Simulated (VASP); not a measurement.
Write the native input for VASP 6.6.1 that does the following.

```
Task                               : single point
Functional                         : PBE0
Potentials or basis                : VASP PAW PBE potentials, release 64 (Rh_pv)
Cutoff                             : 520 eV
k mesh                             : 6 × 6 × 4
Occupations                        : fermi-dirac, width 0.05 eV
Spin                               : no spin polarisation
Dipole correction                  : no
Grid for exact exchange (PRECFOCK) : Normal
Further INCAR settings             : ALGO = Normal; EDIFF = 1e-06; NBANDS = 22
Share of exact exchange            : 0.25
```

Rh:

```
CELL_PARAMETERS angstrom
2.78454 0.00000 0.00000
-1.39227 2.41148 0.00000
0.00000 0.00000 4.51534
ATOMIC_POSITIONS crystal
Rh 0.33333 0.66667 0.25000
Rh 0.66667 0.33333 0.75000
```

This isn't the form of Rh at room conditions, which is fcc.

The input as run:

POSCAR

```
Rh
1.0
    2.7845412492      0.0000000000      0.0000000000
   -1.3922706246      2.4114834597      0.0000000000
    0.0000000000      0.0000000000      4.5153441684
Rh
2
Direct
    0.3333333333      0.6666666667      0.2500000000
    0.6666666667      0.3333333333      0.7500000000
```

INCAR.step1

```
PREC     = Accurate       # precision mode
ENCUT    = 520            # plane-wave cutoff, eV
EDIFF    = 1E-5           # SCF threshold, eV
ISMEAR   = -1             # smearing method
SIGMA    = 0.05           # smearing width, eV
LREAL    = F              # projectors in reciprocal space
LASPH    = T              # aspherical terms in the spheres
NELM     = 60             # most SCF steps
ALGO     = Normal         # electronic algorithm
ISIF     = 2              # what is computed and relaxed
LWAVE    = T              # write WAVECAR
LCHARG   = F              # write CHGCAR
NBANDS   = 22             # bands
GGA      = PE             # functional
```

INCAR.step2

```
PREC     = Accurate       # precision mode
ENCUT    = 520            # plane-wave cutoff, eV
EDIFF    = 1E-6           # SCF threshold, eV
ISMEAR   = -1             # smearing method
SIGMA    = 0.05           # smearing width, eV
LREAL    = F              # projectors in reciprocal space
LASPH    = T              # aspherical terms in the spheres
NELM     = 60             # most SCF steps
ALGO     = Normal         # electronic algorithm
ISIF     = 2              # what is computed and relaxed
LWAVE    = F              # write WAVECAR
LCHARG   = F              # write CHGCAR
GGA      = PE             # functional
LHFCALC  = T              # exact exchange
AEXX     = 0.25           # exact-exchange fraction
PRECFOCK = Normal       
NBANDS   = 22             # bands
ISTART   = 1
```

KPOINTS

```
regular mesh
0
Gamma
  6 6 4
```

Potentials or basis: VASP PAW PBE potentials, release 64 (Rh_pv).

Command:

```console
$ cat potpaw_PBE.64/Rh_pv/POTCAR > POTCAR
$ cp INCAR.step1 INCAR
$ mpirun -np 1 vasp_std > vasp.out
$ cp INCAR.step2 INCAR
$ mpirun -np 1 vasp_std > vasp.out
```

Results of the run:

| Property | Result |
| --- | --- |
| Pressure | -25.1 GPa |
| Band gap on the k mesh | zero (bands 15 and 16 overlap by 3.11 eV) |

Caveat: the k points lie up to 0.43 Å⁻¹ apart, too coarse for converged energies and pressures of a metal; the PAW data sets were made with another functional, which shifts forces and pressure a little.

Run time: 2.5 h on 1 thread of Intel(R) Xeon(R) Platinum 8488C (Sapphire Rapids), on a shared host, peak memory 0.17 GiB.
